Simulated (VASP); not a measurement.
# MoSe2 (P6_3/mmc) in VASP: single point with PBEsol

Aim: the single point of MoSe2 with PBEsol.

Program: VASP 6.6.1. These are calculated values, not measurements. Logs are shortened: lines on timing, memory, paths and dates and some standing lists are left out, and cuts for length are marked.

## (1) The cell of the first run

It takes space group P6_3/mmc (No. 194, hexagonal). The conventional cell has a = 3.269 Å, b = 3.269 Å, c = 13.095 Å, α = 90.00°, β = 90.00°, γ = 120.00°. Within 3.3 Å of Mo (site symmetry -6m2) lie 6 Se at 2.52 Å and 6 Mo at 3.27 Å. Se (site symmetry 3m) has 3 Mo at 2.52 Å and 7 Se at 3.27 to 3.33 Å within 3.4 Å.

## (2) Single point, PBEsol

The input, INCAR:

```
SYSTEM = MoSe2
PREC     = Accurate       ! precision mode
ENCUT    = 500            ! plane-wave cutoff, eV
EDIFF    = 1E-6           ! SCF threshold, eV
ISMEAR   = 0              ! smearing method
SIGMA    = 0.1            ! smearing width, eV
LREAL    = .FALSE.        ! projectors in reciprocal space
LASPH    = .TRUE.         ! aspherical terms in the spheres
NELM     = 120            ! most SCF steps
ALGO     = Normal         ! electronic algorithm
ISIF     = 2              ! what is computed and relaxed
LWAVE    = .FALSE.        ! write WAVECAR
LCHARG   = .FALSE.        ! write CHGCAR
GGA      = PS             ! functional
NBANDS   = 35             ! bands
GGA_COMPAT= .FALSE.
```

The input, KPOINTS:

```
Automatic mesh
0
G
  6 6 2
  0 0 0
```

The input, POSCAR:

```
MoSe2
1.0
    3.2685285699      0.0000000000      0.0000000000
   -1.6342642850      2.8306287745      0.0000000000
    0.0000000000      0.0000000000     13.0950318665
Mo Se
2 4
Direct
    0.3333333333      0.6666666667      0.2500000000
    0.6666666667      0.3333333333      0.7500000000
    0.3333333333      0.6666666667      0.6228546753
    0.6666666667      0.3333333333      0.1228546753
    0.3333333333      0.6666666667      0.8771453247
    0.6666666667      0.3333333333      0.3771453247
```

Potentials or basis: VASP PAW PBE potentials, release 64 (Mo_sv, Se).

The run is started by

```sh
> cat potpaw_PBE.64/Mo_sv/POTCAR potpaw_PBE.64/Se/POTCAR > POTCAR
> mpirun -np 1 vasp_std > vasp.out
```

OUTCAR:

```text
SYSTEM = MoSe2
   PREC = Accurate
   ENCUT = 500
   EDIFF = 1E-6
   ISMEAR = 0
   LREAL = .FALSE.
   LASPH = .TRUE.
   NELM = 120
   ISIF = 2
   GGA = PS

 ion  position               nearest neighbor table
   1  0.333  0.667  0.250-   4 2.52   6 2.52   4 2.52   6 2.52   4 2.52   6 2.52
   2  0.667  0.333  0.750-   3 2.52   5 2.52   3 2.52   5 2.52   3 2.52   5 2.52
   3  0.333  0.667  0.623-   2 2.52   2 2.52   2 2.52
   4  0.667  0.333  0.123-   1 2.52   1 2.52   1 2.52
   5  0.333  0.667  0.877-   2 2.52   2 2.52   2 2.52
   6  0.667  0.333  0.377-   1 2.52   1 2.52   1 2.52

  LATTYP: Found a hexagonal cell.
 ALAT       =     3.2685285699
 C/A-ratio  =     4.0063996953

  Lattice vectors:

 A1 = (   3.2685285699,   0.0000000000,   0.0000000000)
 A2 = (  -1.6342642850,   2.8306287745,   0.0000000000)
 A3 = (   0.0000000000,   0.0000000000,  13.0950318665)

Analysis of symmetry for initial positions (statically):
=====================================================================
 Subroutine PRICEL returns:
 Original cell was already a primitive cell.

 Routine SETGRP: Setting up the symmetry group for a
 hexagonal supercell.

 Subroutine GETGRP returns: Found 24 space group operations
 (whereof 12 operations were pure point group operations)
 out of a pool of 24 trial point group operations.

The static configuration has the point symmetry D_3d.
 The point group associated with its full space group is D_6h.

Analysis of symmetry for dynamics (positions and initial velocities):
=====================================================================
 Subroutine PRICEL returns:
 Original cell was already a primitive cell.

 Routine SETGRP: Setting up the symmetry group for a
 hexagonal supercell.

 Subroutine GETGRP returns: Found 24 space group operations
 (whereof 12 operations were pure point group operations)
 out of a pool of 24 trial point group operations.

The dynamic configuration has the point symmetry D_3d.
 The point group associated with its full space group is D_6h.

 Subroutine INISYM returns: Found 24 space group operations
 (whereof 12 operations are pure point group operations),
 and found     1 'primitive' translations

----------------------------------------------------------------------------------------

                                     Primitive cell

  volume of cell :     121.1551

  direct lattice vectors                    reciprocal lattice vectors
     3.268528570  0.000000000  0.000000000     0.305948068  0.176639199  0.000000000
    -1.634264285  2.830628775  0.000000000     0.000000000  0.353278398  0.000000000
     0.000000000  0.000000000 13.095031866     0.000000000  0.000000000  0.076364839

  length of vectors
     3.268528570  3.268528570 13.095031866     0.353278398  0.353278398  0.076364839

  position of ions in fractional coordinates (direct lattice)
     0.333333333  0.666666667  0.250000000
     0.666666667  0.333333333  0.750000000
     0.333333333  0.666666667  0.622854675
     0.666666667  0.333333333  0.122854675
     0.333333333  0.666666667  0.877145325
     0.666666667  0.333333333  0.377145325

  ion indices of the primitive-cell ions
   primitive index   ion index
                 1           1
                 2           2
                 3           3
                 4           4
                 5           5
                 6           6

----------------------------------------------------------------------------------------

 KPOINTS: Automatic mesh

Automatic generation of k-mesh.
 Grid dimensions read from file:
 generate k-points for:    6    6    2

 Generating k-lattice:

  Cartesian coordinates                     Fractional coordinates (reciprocal lattice)
     0.050991345  0.029439867  0.000000000     0.166666667 -0.000000000  0.000000000
     0.000000000  0.058879733  0.000000000     0.000000000  0.166666667  0.000000000
     0.000000000  0.000000000  0.038182419     0.000000000  0.000000000  0.500000000

  Length of vectors
     0.058879733  0.058879733  0.038182419

  Shift w.r.t. Gamma in fractional coordinates (k-lattice)
     0.000000000  0.000000000  0.000000000

 Subroutine IBZKPT returns following result:
 ===========================================

 Found     14 irreducible k-points:

 Following reciprocal coordinates:
            Coordinates               Weight
  0.000000  0.000000  0.000000      1.000000
  0.166667  0.000000  0.000000      6.000000
  0.333333  0.000000  0.000000      6.000000
  0.500000  0.000000  0.000000      3.000000
  0.166667  0.166667  0.000000      6.000000
  0.333333  0.166667  0.000000     12.000000
  0.333333  0.333333  0.000000      2.000000
  0.000000  0.000000  0.500000      1.000000
  0.166667  0.000000  0.500000      6.000000
  0.333333  0.000000  0.500000      6.000000
  0.500000  0.000000  0.500000      3.000000
  0.166667  0.166667  0.500000      6.000000
  0.333333  0.166667  0.500000     12.000000
  0.333333  0.333333  0.500000      2.000000
   k-points           NKPTS =     14   k-points in BZ     NKDIM =     14   number of bands    NBANDS=     35
   number of dos      NEDOS =    301   number of ions     NIONS =      6
   total plane-waves  NPLWV =  55296
   dimension x,y,z NGX =    24 NGY =   24 NGZ =   96
   dimension x,y,z NGXF=    48 NGYF=   48 NGZF=  192
   ions per type =               2   4
   NGX,Y,Z   is equivalent  to a cutoff of  12.21, 12.21, 12.19 a.u.
   NGXF,Y,Z  is equivalent  to a cutoff of  24.41, 24.41, 24.38 a.u.
 SYSTEM =  MoSe2
   PREC   = accura    normal or accurate (medium, high low for compatibility)
   ISTART =      0    job   : 0-new  1-cont  2-samecut
   ICHARG =      2    charge: 1-file 2-atom 10-const
   ISPIN  =      1    spin polarized calculation?
   LNONCOLLINEAR =      F non collinear calculations
   LSORBIT =      F    spin-orbit coupling
   LASPH  =      T    aspherical Exc in radial PAW
   ENCUT  =  500.0 eV  36.75 Ry    6.06 a.u.   5.96  5.96 23.88*2*pi/ulx,y,z
   NELM   =    120;   NELMIN=  2; NELMDL= -5     # of ELM steps
   EDIFF  = 0.1E-05   stopping-criterion for ELM
   LREAL  =      F    real-space projection
[... 7 lines left out ...]
   TEBEG  =    0.0;   TEEND  =   0.0 temperature during run
   PSTRESS=    0.0 pullay stress
   NELECT =      52.0000    total number of electrons
   NUPDOWN=      -1.0000    fix difference up-down
   EMIN   =  10.00;   EMAX   =-10.00  energy-range for DOS
   EFERMI =   0.00;   METHOD = LEGACY
   ISMEAR =     0;   SIGMA  =   0.10  broadening in eV -4-tet -1-fermi 0-gaus
   EFERMI_NEDOS =   21; number of points for ismear=-14 and -15
   IALGO  =     38    algorithm
   IMIX   =      4    mixing-type and parameters
     AMIX     =   0.40;   BMIX     =  1.00
     AMIX_MAG =   1.60;   BMIX_MAG =  1.00
  volume/ion in A,a.u.               =      20.19       136.27
  Fermi-wavevector in a.u.,A,eV,Ry     =   1.234891  2.333606 20.748289  1.524956
  Thomas-Fermi vector in A             =   2.369563
   LORBIT       =      0    0 simple, 1 ext, 2 COOP (PROOUT), +10 PAW based schemes
   GGA     = PS    functional components
   LHFCALC =     F    Hartree Fock is set to
   AEXX    =    0.0000 exact exchange contribution
   IVDW    =     0    specifies the selected vdW correction
   LEPSILON=     F    determine dielectric tensor
   LRPA    =     F    only Hartree local field effects (RPA)
 non-spin polarized calculation
 Gauss-broadening in eV      SIGMA  =   0.10
  energy-cutoff  :      500.00
  volume of cell :      121.16
 maximum number of plane-waves:      3120
 NGX is ok and might be reduce to    24

 number of electron      51.9999999 magnetization

 Free energy of the ion-electron system (eV)
  ---------------------------------------------------
  ext. energy  EPLUGINS =         0.00000000
  ---------------------------------------------------
  free energy    TOTEN  =       -43.26193833 eV

  energy without entropy =      -43.26193833  energy(sigma->0) =      -43.26193833

 E-fermi :   6.6702     XC(G=0): -10.8150

 val. band max:        6.2316368021   @ k =   0.0000   0.0000   0.0000
 cond. band min:       7.1349651253   @ k =   0.1667   0.1667   0.0000
 fundamental gap:      0.9033283232
 Fermi energy:         6.6702266978

 k-point     1 :       0.0000    0.0000    0.0000
  band No.  band energies     occupation
      1     -54.7673      2.00000
      2     -54.7673      2.00000
      3     -28.9835      2.00000
      4     -28.9835      2.00000
      5     -28.7642      2.00000
      6     -28.7642      2.00000
[... 27 lines left out ...]
     34       9.2366      0.00000
     35      11.5777      0.00000

 k-point     2 :       0.1667    0.0000    0.0000
  band No.  band energies     occupation
      1     -54.7606      2.00000
      2     -54.7606      2.00000
      3     -28.9681      2.00000
      4     -28.9681      2.00000
      5     -28.8374      2.00000
      6     -28.8374      2.00000
[... 27 lines left out ...]
     34       9.4664      0.00000
     35      12.9859      0.00000

 k-point     3 :       0.3333    0.0000    0.0000
  band No.  band energies     occupation
      1     -54.7471      2.00000
      2     -54.7471      2.00000
      3     -28.9811      2.00000
      4     -28.9811      2.00000
      5     -28.9372      2.00000
      6     -28.9372      2.00000
[... 27 lines left out ...]
     34      10.1069      0.00000
     35      12.5511      0.00000
[... 343 lines left out ...]
 k-point    13 :       0.3333    0.1667    0.5000
  band No.  band energies     occupation
      1     -54.7403      2.00000
      2     -54.7403      2.00000
      3     -29.0158      2.00000
      4     -29.0158      2.00000
      5     -28.9217      2.00000
      6     -28.9217      2.00000
[... 27 lines left out ...]
     34      10.0459      0.00000
     35      12.4664      0.00000

 k-point    14 :       0.3333    0.3333    0.5000
  band No.  band energies     occupation
      1     -54.7370      2.00000
      2     -54.7370      2.00000
      3     -28.9814      2.00000
      4     -28.9814      2.00000
      5     -28.9468      2.00000
      6     -28.9468      2.00000
[... 27 lines left out ...]
     34      10.3334      0.00000
     35      12.5602      0.00000

------------------------ aborting loop because EDIFF is reached ----------------------------------------

  FORCE on cell =-STRESS in cart. coord.  units (eV):
  Direction    XX          YY          ZZ          XY          YZ          ZX
  --------------------------------------------------------------------------------------
  -------------------------------------------------------------------------------------
  Total        0.2592125      0.2592125      0.3035347     -0.0000000      0.0000000      0.0000000
  in kB        3.4278734      3.4278734      4.0139978     -0.0000000      0.0000000      0.0000000
  external PRESSURE =       3.6232482 kB  Pullay stress =       0.0000000 kB

 VOLUME and BASIS-vectors are now :
 -----------------------------------------------------------------------------
  energy-cutoff  :      500.00
  volume of cell :      121.16
      direct lattice vectors                 reciprocal lattice vectors
     3.268528570  0.000000000  0.000000000     0.305948068  0.176639199  0.000000000
    -1.634264285  2.830628775  0.000000000     0.000000000  0.353278398  0.000000000
     0.000000000  0.000000000 13.095031866     0.000000000  0.000000000  0.076364839

 POSITION                                       TOTAL-FORCE (eV/Angst)
 -----------------------------------------------------------------------------------
     -0.00000      1.88709      3.27376         0.000000     -0.000000     -0.000000
      1.63426      0.94354      9.82127        -0.000000      0.000000     -0.000000
     -0.00000      1.88709      8.15630        -0.000000     -0.000000     -0.041555
      1.63426      0.94354      1.60879        -0.000000      0.000000     -0.041555
     -0.00000      1.88709     11.48625        -0.000000     -0.000000      0.041555
      1.63426      0.94354      4.93873        -0.000000     -0.000000      0.041555
 -----------------------------------------------------------------------------------
    total drift:                               -0.000000      0.000000     -0.000000

  FREE ENERGIE OF THE ION-ELECTRON SYSTEM (eV)
  ---------------------------------------------------
  free  energy   TOTEN  =       -43.2619383253 eV

  energy  without entropy=      -43.2619383253  energy(sigma->0) =      -43.26193833
```

Run time: 78 s. Hardware: 1 thread of AMD EPYC 7R13, shared host; peak memory 0.23 GiB.

Results:

```yaml
Free_energy: -43.2619 eV
Pressure: 0.4 GPa
Largest_force: 0.042 eV/Å
Band_gap_on_the_k_mesh: 0.90 eV (least direct gap 1.49 eV)
```

Forces in eV/Å, atoms in the order of the input:
```
Mo   0.000  0.000  0.000
Mo   0.000  0.000  0.000
Se   0.000  0.000 -0.042
Se   0.000  0.000 -0.042
Se   0.000  0.000  0.042
Se   0.000  0.000  0.042
```

Levels at points of the mesh, in eV from the valence-band top:
```
           k point  band 24  band 25  band 26  band 27  band 28  band 29
(0.00, 0.00, 0.00)    -1.10    -0.88     0.00     2.63     2.63     2.69
(0.50, 0.00, 0.00)    -1.06    -1.03    -0.81     1.69     1.72     1.93
(0.00, 0.00, 0.50)    -1.44    -0.20    -0.20     2.65     2.65     2.65
(0.50, 0.00, 0.50)    -1.09    -0.92    -0.92     1.70     1.70     2.11
```

Caveat: the PAW data sets were made with another functional, which shifts forces and pressure a little; this functional lacks dispersion, which binds layers or chains, so the pressure and a relaxed spacing across them are unreliable. A k mesh can miss the band edges.
